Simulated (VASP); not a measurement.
A run of VASP 6.6.1 is set up as follows.

The input INCAR:

```
SYSTEM = CdPbS2
ALGO = Normal
EDIFF = 1E-6
ENCUT = 500
GGA_COMPAT = .FALSE.
ISIF = 2
ISMEAR = -1
LASPH = .TRUE.
LCHARG = .FALSE.
LREAL = .FALSE.
LWAVE = .FALSE.
NBANDS = 27
NELM = 120
PREC = Accurate
SIGMA = 0.1
```

Contents of KPOINTS:

```
k-points
0
G
  6 6 4
  0 0 0
```

Contents of POSCAR:

```
CdPbS2
1.0
    4.0571963407      0.0000000000      0.0000000000
    0.0000000000      4.0571963407      0.0000000000
    0.0000000000      0.0000000000      5.7457320339
Cd Pb S
1 1 2
Direct
    0.0000000000      0.0000000000      0.0000000000
    0.5000000000      0.5000000000      0.5000000000
    0.0000000000      0.0000000000      0.5000000000
    0.5000000000      0.5000000000      0.0000000000
```

Potentials or basis: VASP PAW LDA potentials, release 64 (Cd, Pb_d, S).

Command:

```sh
$ cat potpaw_LDA.64/Cd/POTCAR potpaw_LDA.64/Pb_d/POTCAR potpaw_LDA.64/S/POTCAR > POTCAR
$ mpirun -np 1 vasp_std > vasp.out
```

Q: Estimate the pressure.

A: -4.1 GPa.

Q: What does it give for the band gap on the k mesh?

A: Zero (bands 19 and 20 overlap by 1.82 eV).

Stress tensor (GPa, compression positive):
```
-4.21  0.00  0.00
 0.00 -4.21  0.00
 0.00  0.00 -4.00
```

Caveat: the cell stands under tension; spin-orbit coupling is left out, which moves the levels of the heavy elements.

The LDA single point behind this (4 atoms in its input) needed 70 s of wall time on one MPI rank of Intel Xeon 8481C. The host was shared with other jobs.
